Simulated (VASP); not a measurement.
# Cs (P6/mmm) in VASP: notebook

Cs is run at these levels: RPBE; tasks: single point.

All numbers are computed with VASP 6.6.1; they aren't measurements. Logs are shortened: lines on timing, memory, paths and dates and some standing lists are left out, and cuts for length are marked.

## (1) The cell of the first run

Symmetry: P6/mmm, No. 191, hexagonal system. Conventional cell: a = 9.247 Å, b = 9.247 Å, c = 5.558 Å, α = 90.00°, β = 90.00°, γ = 120.00°.

This isn't the form of Cs at room conditions, which is bcc.

## (2) Single point, RPBE (137.18 Å³/atom)

The input, INCAR:

```
ALGO = Normal
EDIFF = 1E-6
ENCUT = 520
GGA = RP
ISIF = 2
ISMEAR = -1
LASPH = T
LCHARG = T
LELF = T
LREAL = F
LVHAR = T
LWAVE = F
NBANDS = 20
NELM = 60
PREC = Accurate
SIGMA = 0.1
```

The input, KPOINTS:

```
k-points
0
Gamma
  5 5 7
```

The input, POSCAR:

```
Cs
1.0
    9.2469120379      0.0000000000      0.0000000000
   -4.6234560190      8.0080607314      0.0000000000
    0.0000000000      0.0000000000      5.5577276651
Cs
3
Direct
    0.0000000000      0.0000000000      0.0000000000
    0.3333333333      0.6666666667      0.5000000000
    0.6666666667      0.3333333333      0.5000000000
```

Potentials or basis: VASP PAW PBE potentials, release 64 (Cs_sv).

On the command line:

```console
cat potpaw_PBE.64/Cs_sv/POTCAR > POTCAR
mpirun -np 1 vasp_std > vasp.out
```

OUTCAR:

```text
EDIFF = 1E-6
   ENCUT = 520
   GGA = RP
   ISIF = 2
   ISMEAR = -1
   LASPH = T
   LREAL = F
   NELM = 60
   PREC = Accurate

 ion  position               nearest neighbor table
   1  0.000  0.000  0.000-
   2  0.333  0.667  0.500-
   3  0.667  0.333  0.500-

  LATTYP: Found a hexagonal cell.
 ALAT       =     9.2469120379
 C/A-ratio  =     0.6010360694

  Lattice vectors:

 A1 = (   9.2469120379,   0.0000000000,   0.0000000000)
 A2 = (  -4.6234560190,   8.0080607314,   0.0000000000)
 A3 = (   0.0000000000,   0.0000000000,   5.5577276651)

Analysis of symmetry for initial positions (statically):
=====================================================================
 Subroutine PRICEL returns:
 Original cell was already a primitive cell.

 Routine SETGRP: Setting up the symmetry group for a
 hexagonal supercell.

 Subroutine GETGRP returns: Found 24 space group operations
 (whereof 24 operations were pure point group operations)
 out of a pool of 24 trial point group operations.

The static configuration has the point symmetry D_6h.

Analysis of symmetry for dynamics (positions and initial velocities):
=====================================================================
 Subroutine PRICEL returns:
 Original cell was already a primitive cell.

 Routine SETGRP: Setting up the symmetry group for a
 hexagonal supercell.

 Subroutine GETGRP returns: Found 24 space group operations
 (whereof 24 operations were pure point group operations)
 out of a pool of 24 trial point group operations.

The dynamic configuration has the point symmetry D_6h.

 Subroutine INISYM returns: Found 24 space group operations
 (whereof 24 operations are pure point group operations),
 and found     1 'primitive' translations

----------------------------------------------------------------------------------------

                                     Primitive cell

  volume of cell :     411.5488

  direct lattice vectors                    reciprocal lattice vectors
     9.246912038  0.000000000  0.000000000     0.108144210  0.062437089  0.000000000
[... 67 lines left out ...]
   total plane-waves  NPLWV = 205800
   dimension x,y,z NGX =    70 NGY =   70 NGZ =   42
   dimension x,y,z NGXF=   140 NGYF=  140 NGZF=   84
   ions per type =               3
   NGX,Y,Z   is equivalent  to a cutoff of  12.58, 12.58, 12.56 a.u.
   NGXF,Y,Z  is equivalent  to a cutoff of  25.17, 25.17, 25.13 a.u.
 SYSTEM =  unknown system
   PREC   = accura    normal or accurate (medium, high low for compatibility)
   ISTART =      0    job   : 0-new  1-cont  2-samecut
   ICHARG =      2    charge: 1-file 2-atom 10-const
   ISPIN  =      1    spin polarized calculation?
   LNONCOLLINEAR =      F non collinear calculations
   LSORBIT =      F    spin-orbit coupling
   LASPH  =      T    aspherical Exc in radial PAW
   ENCUT  =  520.0 eV  38.22 Ry    6.18 a.u.  17.19 17.19 10.33*2*pi/ulx,y,z
   NELM   =     60;   NELMIN=  2; NELMDL= -5     # of ELM steps
   EDIFF  = 0.1E-05   stopping-criterion for ELM
   LREAL  =      F    real-space projection
[... 7 lines left out ...]
   TEBEG  =    0.0;   TEEND  =   0.0 temperature during run
   PSTRESS=    0.0 pullay stress
   NELECT =      27.0000    total number of electrons
   NUPDOWN=      -1.0000    fix difference up-down
   EMIN   =  10.00;   EMAX   =-10.00  energy-range for DOS
   EFERMI =   0.00;   METHOD = LEGACY
   ISMEAR =    -1;   SIGMA  =   0.10  broadening in eV -4-tet -1-fermi 0-gaus
   EFERMI_NEDOS =   21; number of points for ismear=-14 and -15
   IALGO  =     38    algorithm
   IMIX   =      4    mixing-type and parameters
     AMIX     =   0.40;   BMIX     =  1.00
     AMIX_MAG =   1.60;   BMIX_MAG =  1.00
  volume/ion in A,a.u.               =     137.18       925.76
  Fermi-wavevector in a.u.,A,eV,Ry     =   0.660271  1.247731  5.931568  0.435958
  Thomas-Fermi vector in A             =   1.732667
   LORBIT       =      0    0 simple, 1 ext, 2 COOP (PROOUT), +10 PAW based schemes
   GGA     = RP    functional components
   LHFCALC =     F    Hartree Fock is set to
   AEXX    =    0.0000 exact exchange contribution
   IVDW    =     0    specifies the selected vdW correction
   LEPSILON=     F    determine dielectric tensor
   LRPA    =     F    only Hartree local field effects (RPA)
 non-spin polarized calculation
  energy-cutoff  :      520.00
  volume of cell :      411.55
 maximum number of plane-waves:     11117
 NGX is ok and might be reduce to    70

 number of electron      26.9999997 magnetization

 Free energy of the ion-electron system (eV)
  ---------------------------------------------------
  ext. energy  EPLUGINS =         0.00000000
  ---------------------------------------------------
  free energy    TOTEN  =        -2.25305170 eV

  energy without entropy =       -2.13191906  energy(sigma->0) =       -2.19248538

 E-fermi :   0.1740     XC(G=0):  -4.8560

 val. band max:        0.1648093339   @ k =   0.2000   0.2000   0.1429
 cond. band min:       0.3114605223   @ k =   0.4000  -0.0000   0.0000
 fundamental gap:      0.1466511884
 Fermi energy:         0.1739735105

 k-point     1 :       0.0000    0.0000    0.0000
  band No.  band energies     occupation
      1     -23.8732      2.00000
      2     -23.8692      2.00000
      3     -23.7992      2.00000
      4     -10.7137      2.00000
      5     -10.7137      2.00000
      6     -10.6632      2.00000
[... 449 lines left out ...]
     19       1.6921      0.00000
     20       2.0773      0.00000

------------------------ aborting loop because EDIFF is reached ----------------------------------------

  FORCE on cell =-STRESS in cart. coord.  units (eV):
  Direction    XX          YY          ZZ          XY          YZ          ZX
  --------------------------------------------------------------------------------------
  -------------------------------------------------------------------------------------
  Total       -0.1257456     -0.1257456     -0.1559723      0.0000000      0.0000000      0.0000000
  in kB       -0.4895332     -0.4895332     -0.6072069      0.0000000      0.0000000      0.0000000
  external PRESSURE =      -0.5287577 kB  Pullay stress =       0.0000000 kB

 VOLUME and BASIS-vectors are now :
 -----------------------------------------------------------------------------
  energy-cutoff  :      520.00
  volume of cell :      411.55
      direct lattice vectors                 reciprocal lattice vectors
     9.246912038  0.000000000  0.000000000     0.108144210  0.062437089  0.000000000
    -4.623456019  8.008060731  0.000000000     0.000000000  0.124874178  0.000000000
     0.000000000  0.000000000  5.557727665     0.000000000  0.000000000  0.179929651

 POSITION                                       TOTAL-FORCE (eV/Angst)
 -----------------------------------------------------------------------------------
      0.00000      0.00000      0.00000         0.000000      0.000000      0.000000
     -0.00000      5.33871      2.77886        -0.000000      0.000000     -0.000000
      4.62346      2.66935      2.77886        -0.000000     -0.000000      0.000000
 -----------------------------------------------------------------------------------
    total drift:                                0.000000     -0.000000     -0.000000

  FREE ENERGIE OF THE ION-ELECTRON SYSTEM (eV)
  ---------------------------------------------------
  free  energy   TOTEN  =        -2.2530516981 eV

  energy  without entropy=       -2.1319190579  energy(sigma->0) =       -2.19248538
```

stdout:

```text
POSCAR found type information on POSCAR Cs
 POSCAR found :  1 types and       3 ions
 scaLAPACK will be used
 -----------------------------------------------------------------------------
|                                                                             |
|                                                                             |
|     You enforced a specific xc type in the INCAR file but a different       |
|     I HOPE YOU KNOW WHAT YOU ARE DOING!                                     |
|                                                                             |
 -----------------------------------------------------------------------------

 LDA part: xc-table for (Slater+PW92), standard interpolation
 POSCAR, INCAR and KPOINTS ok, starting setup
 FFT: planning ... GRIDC
 FFT: planning ... GRID_SOFT
 FFT: planning ... GRID
 WAVECAR not read
 entering main loop
```

Wall time 98 s (1 thread of Intel Xeon Platinum 8488C (Sapphire Rapids), shared host); peak memory 0.51 GiB.

Results:

```yaml
Free_energy: -2.2531 eV
Pressure: -0.1 GPa
Band_gap_on_the_k_mesh: zero (an odd number of electrons rules out a gap without spin polarisation)
```

Caveat: the PAW data sets were made with another functional, which shifts forces and pressure a little; spin-orbit coupling is left out, which moves the levels of the heavy elements.

## (3) Single point, RPBE (142.46 Å³/atom)

This run uses another cell than the first one, of 142.46 Å³/atom.

The input, INCAR:

```
SYSTEM = Cs
  ALGO = Normal
  EDIFF = 1E-6
  ENCUT = 520
  GGA = RP
  ISIF = 2
  ISMEAR = -1
  LASPH = .True.
  LCHARG = .True.
  LELF = .True.
  LREAL = .False.
  LVHAR = .True.
  LWAVE = .False.
  NBANDS = 20
  NELM = 60
  PREC = Accurate
  SIGMA = 0.1
```

The input, KPOINTS:

```
k-points
0
Gamma
  5 5 7
  0 0 0
```

The input, POSCAR:

```
Cs
1.0
    9.3639739845      0.0000000000      0.0000000000
   -4.6819869923      8.1094393510      0.0000000000
    0.0000000000      0.0000000000      5.6280861173
Cs
3
Direct
    0.0000000000      0.0000000000      0.0000000000
    0.3333333333      0.6666666667      0.5000000000
    0.6666666667      0.3333333333      0.5000000000
```

Potentials or basis: VASP PAW PBE potentials, release 64 (Cs_sv).

On the command line:

```console
cat potpaw_PBE.64/Cs_sv/POTCAR > POTCAR
mpirun -np 1 vasp_std > vasp.out
```

OUTCAR:

```text
SYSTEM = Cs
   EDIFF = 1E-6
   ENCUT = 520
   GGA = RP
   ISIF = 2
   ISMEAR = -1
   LASPH = .True.
   LREAL = .False.
   NELM = 60
   PREC = Accurate

 ion  position               nearest neighbor table
   1  0.000  0.000  0.000-
   2  0.333  0.667  0.500-
   3  0.667  0.333  0.500-

  LATTYP: Found a hexagonal cell.
 ALAT       =     9.3639739845
 C/A-ratio  =     0.6010360694

  Lattice vectors:

[... 641 lines left out ...]

------------------------ aborting loop because EDIFF is reached ----------------------------------------

  FORCE on cell =-STRESS in cart. coord.  units (eV):
  Direction    XX          YY          ZZ          XY          YZ          ZX
  --------------------------------------------------------------------------------------
  -------------------------------------------------------------------------------------
  Total       -0.2643287     -0.2643287     -0.2883561      0.0000000     -0.0000000      0.0000000
  in kB       -0.9909305     -0.9909305     -1.0810055      0.0000000     -0.0000000      0.0000000
  external PRESSURE =      -1.0209555 kB  Pullay stress =       0.0000000 kB

 VOLUME and BASIS-vectors are now :
 -----------------------------------------------------------------------------
  energy-cutoff  :      520.00
  volume of cell :      427.38
      direct lattice vectors                 reciprocal lattice vectors
     9.363973984  0.000000000  0.000000000     0.106792266  0.061656543  0.000000000
    -4.681986992  8.109439351  0.000000000     0.000000000  0.123313087  0.000000000
     0.000000000  0.000000000  5.628086117     0.000000000  0.000000000  0.177680295

 POSITION                                       TOTAL-FORCE (eV/Angst)
 -----------------------------------------------------------------------------------
      0.00000      0.00000      0.00000         0.000000      0.000000      0.000000
     -0.00000      5.40629      2.81404        -0.000000     -0.000000      0.000000
      4.68199      2.70315      2.81404         0.000000      0.000000     -0.000000
 -----------------------------------------------------------------------------------
    total drift:                                0.000000     -0.000000     -0.000000

  FREE ENERGIE OF THE ION-ELECTRON SYSTEM (eV)
  ---------------------------------------------------
  free  energy   TOTEN  =        -2.2458141170 eV

  energy  without entropy=       -2.1235629117  energy(sigma->0) =       -2.18468851
```

It took 2.3 min on 1 thread of Intel Xeon Platinum 8488C (Sapphire Rapids), shared host; peak memory 0.51 GiB.

What came out:

```
Free energy            : -2.2458 eV
Pressure               : -0.1 GPa
Band gap on the k mesh : zero (an odd number of electrons rules out a gap without spin polarisation)
```

Caveat: the PAW data sets were made with another functional, which shifts forces and pressure a little; spin-orbit coupling is left out, which moves the levels of the heavy elements.

The gap in the log of VASP goes by the Fermi energy; the results here count the filled bands.